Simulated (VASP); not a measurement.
# SiB in VASP: further runs

The runs below take SiB through single point, with PBE.

Everything below comes from runs of VASP 6.6.1. Logs are shortened: lines on timing, memory, paths and dates and some standing lists are left out, and cuts for length are marked.

## (1) The cell of the first run

The structure is cubic, space group Fm-3m (No. 225). The conventional cell has a = 4.318 Å, b = 4.318 Å, c = 4.318 Å, α = 90.00°, β = 90.00°, γ = 90.00°. Si (site symmetry m-3m) has 6 B at 2.16 Å within 2.9 Å. Within 2.9 Å of B (site symmetry m-3m) lie 6 Si at 2.16 Å.

The cell was generated, and may not be a known phase.

## (2) Single point, PBE

Input file INCAR:

```
SYSTEM = SiB
PREC = Accurate
ENCUT = 500
EDIFF = 1E-6
ISMEAR = 0
SIGMA = 0.2
LREAL = .False.
LASPH = .True.
NELM = 120
ALGO = Normal
ISIF = 2
LWAVE = .False.
LCHARG = .False.
GGA = PE
NBANDS = 10
GGA_COMPAT = .False.
```

Input file KPOINTS:

```
Automatic mesh
0
Gamma
  7 7 7
  0 0 0
```

Input file POSCAR:

```
SiB
1.0
    0.0000000000      2.1590903981      2.1590903981
    2.1590903981      0.0000000000      2.1590903981
    2.1590903981      2.1590903981      0.0000000000
Si B
1 1
Direct
    0.0000000000      0.0000000000      0.0000000000
    0.5000000000      0.5000000000      0.5000000000
```

Potentials or basis: VASP PAW PBE potentials, release 64 (Si, B).

Launch:

```sh
$ cat potpaw_PBE.64/Si/POTCAR potpaw_PBE.64/B/POTCAR > POTCAR
$ mpirun -np 1 vasp_std > vasp.out
```

OUTCAR:

```text
SYSTEM = SiB
   PREC = Accurate
   ENCUT = 500
   EDIFF = 1E-6
   ISMEAR = 0
   LREAL = .False.
   LASPH = .True.
   NELM = 120
   ISIF = 2
   GGA = PE

 ion  position               nearest neighbor table
   1  0.000  0.000  0.000-   2 2.16   2 2.16   2 2.16   2 2.16   2 2.16   2 2.16
   2  0.500  0.500  0.500-   1 2.16   1 2.16   1 2.16   1 2.16   1 2.16   1 2.16

  LATTYP: Found a face centered cubic cell.
 ALAT       =     4.3181807962

  Lattice vectors:

 A1 = (   0.0000000000,   2.1590903981,   2.1590903981)
 A2 = (   2.1590903981,   0.0000000000,   2.1590903981)
 A3 = (   2.1590903981,   2.1590903981,   0.0000000000)

Analysis of symmetry for initial positions (statically):
=====================================================================
 Subroutine PRICEL returns:
 Original cell was already a primitive cell.

 Routine SETGRP: Setting up the symmetry group for a
 face centered cubic supercell.

 Subroutine GETGRP returns: Found 48 space group operations
 (whereof 48 operations were pure point group operations)
 out of a pool of 48 trial point group operations.

The static configuration has the point symmetry O_h .

Analysis of symmetry for dynamics (positions and initial velocities):
=====================================================================
 Subroutine PRICEL returns:
 Original cell was already a primitive cell.

 Routine SETGRP: Setting up the symmetry group for a
 face centered cubic supercell.

 Subroutine GETGRP returns: Found 48 space group operations
 (whereof 48 operations were pure point group operations)
 out of a pool of 48 trial point group operations.

The dynamic configuration has the point symmetry O_h .

 Subroutine INISYM returns: Found 48 space group operations
 (whereof 48 operations are pure point group operations),
 and found     1 'primitive' translations

----------------------------------------------------------------------------------------

                                     Primitive cell

  volume of cell :      20.1299

  direct lattice vectors                    reciprocal lattice vectors
     0.000000000  2.159090398  2.159090398    -0.231579002  0.231579002  0.231579002
     2.159090398  0.000000000  2.159090398     0.231579002 -0.231579002  0.231579002
     2.159090398  2.159090398  0.000000000     0.231579002  0.231579002 -0.231579002

  length of vectors
     3.053414923  3.053414923  3.053414923     0.401106598  0.401106598  0.401106598

  position of ions in fractional coordinates (direct lattice)
     0.000000000  0.000000000  0.000000000
     0.500000000  0.500000000  0.500000000

  ion indices of the primitive-cell ions
   primitive index   ion index
                 1           1
                 2           2

----------------------------------------------------------------------------------------

 KPOINTS: Automatic mesh

Automatic generation of k-mesh.
 Grid dimensions read from file:
 generate k-points for:    7    7    7

 Generating k-lattice:

  Cartesian coordinates                     Fractional coordinates (reciprocal lattice)
    -0.033082715  0.033082715  0.033082715     0.142857143  0.000000000  0.000000000
     0.033082715 -0.033082715  0.033082715     0.000000000  0.142857143  0.000000000
     0.033082715  0.033082715 -0.033082715     0.000000000  0.000000000  0.142857143

  Length of vectors
     0.057300943  0.057300943  0.057300943

  Shift w.r.t. Gamma in fractional coordinates (k-lattice)
     0.000000000  0.000000000  0.000000000

 Subroutine IBZKPT returns following result:
 ===========================================

 Found     20 irreducible k-points:

 Following reciprocal coordinates:
            Coordinates               Weight
  0.000000  0.000000  0.000000      1.000000
  0.142857  0.000000  0.000000      8.000000
  0.285714  0.000000  0.000000      8.000000
  0.428571  0.000000  0.000000      8.000000
  0.142857  0.142857  0.000000      6.000000
  0.285714  0.142857  0.000000     24.000000
[... 12 lines left out ...]
 -0.428571  0.428571  0.142857     24.000000
 -0.285714  0.428571  0.142857     24.000000
   k-points           NKPTS =     20   k-points in BZ     NKDIM =     20   number of bands    NBANDS=     10
   number of dos      NEDOS =    301   number of ions     NIONS =      2
   total plane-waves  NPLWV =  13824
   dimension x,y,z NGX =    24 NGY =   24 NGZ =   24
   dimension x,y,z NGXF=    48 NGYF=   48 NGZF=   48
   ions per type =               1   1
   NGX,Y,Z   is equivalent  to a cutoff of  13.07, 13.07, 13.07 a.u.
   NGXF,Y,Z  is equivalent  to a cutoff of  26.13, 26.13, 26.13 a.u.
 SYSTEM =  SiB
   PREC   = accura    normal or accurate (medium, high low for compatibility)
   ISTART =      0    job   : 0-new  1-cont  2-samecut
   ICHARG =      2    charge: 1-file 2-atom 10-const
   ISPIN  =      1    spin polarized calculation?
   LNONCOLLINEAR =      F non collinear calculations
   LSORBIT =      F    spin-orbit coupling
   LASPH  =      T    aspherical Exc in radial PAW
   ENCUT  =  500.0 eV  36.75 Ry    6.06 a.u.   5.57  5.57  5.57*2*pi/ulx,y,z
   NELM   =    120;   NELMIN=  2; NELMDL= -5     # of ELM steps
   EDIFF  = 0.1E-05   stopping-criterion for ELM
   LREAL  =      F    real-space projection
   EDIFFG = 0.1E-04   stopping-criterion for IOM
   NSW    =      0    number of steps for IOM
   IBRION =     -1    ionic relax: 0-MD 1-quasi-New 2-CG
   NFREE  =      0    steps in history (QN), initial steepest desc. (CG)
   ISIF   =      2    stress and relaxation
   ISYM   =      2    0-nonsym 1-usesym 2-fastsym
   POTIM  = 0.5000    time-step for ionic-motion
   TEBEG  =    0.0;   TEEND  =   0.0 temperature during run
   PSTRESS=    0.0 pullay stress
   NELECT =       7.0000    total number of electrons
   NUPDOWN=      -1.0000    fix difference up-down
   EMIN   =  10.00;   EMAX   =-10.00  energy-range for DOS
   EFERMI =   0.00;   METHOD = LEGACY
   ISMEAR =     0;   SIGMA  =   0.20  broadening in eV -4-tet -1-fermi 0-gaus
   EFERMI_NEDOS =   21; number of points for ismear=-14 and -15
   IALGO  =     38    algorithm
   IMIX   =      4    mixing-type and parameters
     AMIX     =   0.40;   BMIX     =  1.00
     AMIX_MAG =   1.60;   BMIX_MAG =  1.00
  volume/ion in A,a.u.               =      10.06        67.92
  Fermi-wavevector in a.u.,A,eV,Ry     =   1.151224  2.175499 18.032044  1.325318
  Thomas-Fermi vector in A             =   2.287883
   LORBIT       =      0    0 simple, 1 ext, 2 COOP (PROOUT), +10 PAW based schemes
   GGA     = PE    functional components
   LHFCALC =     F    Hartree Fock is set to
   AEXX    =    0.0000 exact exchange contribution
   IVDW    =     0    specifies the selected vdW correction
   LEPSILON=     F    determine dielectric tensor
   LRPA    =     F    only Hartree local field effects (RPA)
 non-spin polarized calculation
 Gauss-broadening in eV      SIGMA  =   0.20
  energy-cutoff  :      500.00
  volume of cell :       20.13
 maximum number of plane-waves:       531
 NGX is ok and might be reduce to    24

 number of electron       7.0000000 magnetization

 Free energy of the ion-electron system (eV)
  ---------------------------------------------------
  ext. energy  EPLUGINS =         0.00000000
  ---------------------------------------------------
  free energy    TOTEN  =       -10.97317766 eV

  energy without entropy =      -10.95245530  energy(sigma->0) =      -10.96281648

 E-fermi :   9.2186     XC(G=0): -11.7405

 val. band max:        9.2070225861   @ k =  -0.2857   0.2857   0.0000
 cond. band min:       9.3535326105   @ k =   0.4286   0.4286   0.0000
 fundamental gap:      0.1465100244
 Fermi energy:         9.2185708014

 k-point     1 :       0.0000    0.0000    0.0000
  band No.  band energies     occupation
      1      -5.6550      2.00000
      2      11.2348      0.00000
      3      11.2348      0.00000
      4      11.2348      0.00000
      5      18.0085      0.00000
      6      18.0085      0.00000
      7      18.0085      0.00000
      8      19.7126      0.00000
      9      20.9146      0.00000
     10      20.9146      0.00000

 k-point     2 :       0.1429    0.0000    0.0000
  band No.  band energies     occupation
      1      -5.2099      2.00000
      2       8.9325      1.95691
      3      10.9889      0.00000
      4      10.9889      0.00000
      5      17.7578      0.00000
      6      17.9431      0.00000
      7      17.9431      0.00000
      8      19.2239      0.00000
      9      19.2239      0.00000
     10      19.9371      0.00000

 k-point     3 :       0.2857    0.0000    0.0000
  band No.  band energies     occupation
      1      -3.8822      2.00000
      2       4.9850      2.00000
      3      10.6560      0.00000
      4      10.6560      0.00000
      5      15.4583      0.00000
      6      15.4583      0.00000
      7      17.3319      0.00000
      8      18.9917      0.00000
      9      21.8940      0.00000
     10      21.8940      0.00000

 k-point     4 :       0.4286    0.0000    0.0000
  band No.  band energies     occupation
      1      -1.6997      2.00000
      2       1.3122      2.00000
      3      10.5726      0.00000
      4      10.5726      0.00000
      5      13.9999      0.00000
      6      13.9999      0.00000
      7      17.3648      0.00000
      8      18.0003      0.00000
      9      25.0401      0.00000
     10      25.3796      0.00000
[... 170 lines left out ...]
 k-point    18 :      -0.4286    0.2857    0.1429
  band No.  band energies     occupation
      1      -0.5376      2.00000
      2       2.4201      2.00000
      3       6.1582      2.00000
      4       7.2301      2.00000
      5      13.7645      0.00000
      6      16.0753      0.00000
      7      19.2391      0.00000
      8      22.1074      0.00000
      9      23.2480      0.00000
     10      24.3175      0.00000

 k-point    19 :      -0.4286    0.4286    0.1429
  band No.  band energies     occupation
      1       0.1884      2.00000
      2       4.0980      2.00000
      3       4.8126      2.00000
      4       5.1749      2.00000
      5      12.3165      0.00000
      6      15.5142      0.00000
      7      19.4425      0.00000
      8      24.1179      0.00000
      9      24.2663      0.00000
     10      26.3205      0.00000

 k-point    20 :      -0.2857    0.4286    0.1429
  band No.  band energies     occupation
      1       1.8658      2.00000
      2       2.6759      2.00000
      3       3.0649      2.00000
      4       5.6935      2.00000
      5      13.6877      0.00000
      6      17.4704      0.00000
      7      18.9669      0.00000
      8      21.0410      0.00000
      9      24.3196      0.00000
     10      25.3852      0.00000

------------------------ aborting loop because EDIFF is reached ----------------------------------------

  FORCE on cell =-STRESS in cart. coord.  units (eV):
  Direction    XX          YY          ZZ          XY          YZ          ZX
  --------------------------------------------------------------------------------------
  -------------------------------------------------------------------------------------
  Total       -0.0272196     -0.0272196     -0.0272196     -0.0000000      0.0000000     -0.0000000
  in kB       -2.1664526     -2.1664526     -2.1664526     -0.0000000      0.0000000     -0.0000000
  external PRESSURE =      -2.1664526 kB  Pullay stress =       0.0000000 kB

 VOLUME and BASIS-vectors are now :
 -----------------------------------------------------------------------------
  energy-cutoff  :      500.00
  volume of cell :       20.13
      direct lattice vectors                 reciprocal lattice vectors
     0.000000000  2.159090398  2.159090398    -0.231579002  0.231579002  0.231579002
     2.159090398  0.000000000  2.159090398     0.231579002 -0.231579002  0.231579002
     2.159090398  2.159090398  0.000000000     0.231579002  0.231579002 -0.231579002

 POSITION                                       TOTAL-FORCE (eV/Angst)
 -----------------------------------------------------------------------------------
      0.00000      0.00000      0.00000         0.000000      0.000000      0.000000
      2.15909      2.15909      2.15909         0.000000      0.000000     -0.000000
 -----------------------------------------------------------------------------------
    total drift:                                0.000000     -0.000000     -0.000000

  FREE ENERGIE OF THE ION-ELECTRON SYSTEM (eV)
  ---------------------------------------------------
  free  energy   TOTEN  =       -10.9731776596 eV

  energy  without entropy=      -10.9524553005  energy(sigma->0) =      -10.96281648
```

Run time: 6 s. Hardware: 1 thread of Intel Xeon 8259CL, shared host; peak memory 0.13 GiB.

What came out:

```yaml
Free_energy: -10.9732 eV
Pressure: -0.2 GPa
Band_gap_on_the_k_mesh: zero (an odd number of electrons rules out a gap without spin polarisation)
```

Caveat: the k points lie up to 0.36 Å⁻¹ apart, too coarse for converged energies and pressures of a metal; an odd number of electrons without spin polarisation forces a metal; a magnetic or distorted state may lie lower.

## (3) Single point, PBE

This run uses another cell than the first one, of 10.02 Å³/atom.

Input file INCAR:

```
ALGO = Normal
EDIFF = 1E-6
ENCUT = 500
GGA = PE
GGA_COMPAT = F
ISIF = 2
ISMEAR = 0
LASPH = T
LCHARG = F
LREAL = F
LWAVE = F
NBANDS = 10
NELM = 120
PREC = Accurate
SIGMA = 0.2
```

Input file KPOINTS:

```
k-points
0
Gamma
  7 7 7
```

Input file POSCAR:

```
SiB
1.0
    0.0000000000      2.1559046675      2.1559046675
    2.1559046675      0.0000000000      2.1559046675
    2.1559046675      2.1559046675      0.0000000000
Si B
1 1
Direct
    0.5000000000      0.5000000000      0.5000000000
    0.0000000000      0.0000000000      0.0000000000
```

Potentials or basis: VASP PAW PBE potentials, release 64 (Si, B).

Launch:

```sh
$ cat potpaw_PBE.64/Si/POTCAR potpaw_PBE.64/B/POTCAR > POTCAR
$ mpirun -np 1 vasp_std > vasp.out
```

Wall time 7.7 s (1 thread of Intel Xeon 8259CL, shared host); peak memory 0.13 GiB.

Results (log left out):

```yaml
Free_energy: -10.9731 eV
Pressure: 0.5 GPa
Band_gap_on_the_k_mesh: zero (an odd number of electrons rules out a gap without spin polarisation)
```

Levels at points of the mesh, in eV from the Fermi level:
```
           k point  band 2  band 3  band 4  band 5  band 6  band 7
(0.00, 0.00, 0.00)    2.03    2.03    2.03    8.80    8.80    8.80
```

Caveat: the k points lie up to 0.36 Å⁻¹ apart, too coarse for converged energies and pressures of a metal; an odd number of electrons without spin polarisation forces a metal; a magnetic or distorted state may lie lower.

(Part 1 of 2 ends here.)

The gap in the log of VASP goes by the Fermi energy; the results here count the filled bands.